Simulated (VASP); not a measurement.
**HPbNO4: single point with PBE**

The system is HPbNO4.

```
CELL_PARAMETERS angstrom
4.12040 -0.00081 -0.01120
0.00404 6.42722 0.05360
0.02791 3.20707 7.74994
ATOMIC_POSITIONS crystal
H 0.88842 0.20081 0.50677
H 0.43429 0.78639 0.50413
Pb 0.39476 0.30867 0.70624
Pb 0.89426 0.69274 0.29255
N 0.63171 0.20036 0.20996
N 0.13305 0.80078 0.78982
O 0.90261 0.32176 0.54849
O 0.53788 0.39368 0.19184
O 0.53832 0.11481 0.10408
O 0.84387 0.09079 0.32792
O 0.40813 0.66134 0.46012
O 0.03829 0.61305 0.81057
O 0.03980 0.88171 0.89852
O 0.33390 0.90415 0.67254
```

* Program: VASP 6.6.1
* Task: single point
* Functional: PBE
* Potentials or basis: VASP PAW PBE potentials, release 64 (H, Pb_d, N, O)
* Cutoff: 520 eV
* k mesh: 3 × 2 × 2
* Occupations: fermi-dirac, width 0.05 eV
* Spin: no spin polarisation
* Dipole correction: no
* Further INCAR settings: ALGO = Normal; EDIFF = 1e-06; NBANDS = 57

* Pressure: 1.3 GPa
* Largest force: 3.333 eV/Å
* Band gap on the k mesh: 3.07 eV

Forces in eV/Å, atoms in the order of the input:
```
H    0.095 -0.555 -0.465
H   -0.438 -0.982 -0.126
Pb  -0.091 -0.047  0.396
Pb   0.014 -0.203 -0.092
N    0.546 -0.427 -0.884
N    0.027  1.334  1.832
O    0.064  0.702  0.236
O   -0.066  0.238  0.406
O    0.059  0.051  0.631
O   -0.586 -0.020 -0.108
O    0.315  1.168 -0.028
O   -0.979 -3.176 -0.250
O    0.184  0.967 -0.405
O    0.854  0.950 -1.143
```

Stress tensor (GPa, compression positive):
```
 0.29  0.78 -0.94
 0.78  3.44  0.01
-0.94  0.01  0.10
```

Levels at points of the mesh, in eV from the valence-band top:
```
           k point  band 40  band 41  band 42  band 43  band 44  band 45  band 46  band 47  band 48  band 49
(0.00, 0.00, 0.00)    -1.54    -1.33    -0.43    -0.27    -0.15     3.13     3.56     4.35     4.60     5.65
(0.00, 0.50, 0.00)    -1.41    -1.33    -0.54    -0.34    -0.21     3.20     3.63     4.15     4.46     4.94
(0.00, 0.00, 0.50)    -1.49    -1.32    -0.56    -0.32    -0.07     3.20     3.62     4.27     4.46     5.27
(0.00, 0.50, 0.50)    -1.46    -1.25    -0.73    -0.33    -0.03     3.27     3.63     3.89     4.28     5.20
```

It took 4.8 min on 1 thread of Intel Xeon 8481C (shared host), peak memory 0.34 GiB.

Caveat: the k points lie up to 0.53 Å⁻¹ apart; the standard files for N, O and F lose accuracy on very short bonds; spin-orbit coupling is left out, which moves the levels of the heavy elements; forces of over 1 eV/Å act on the atoms, so gaps and moduli don't describe the material at rest. A k mesh can miss the band edges.
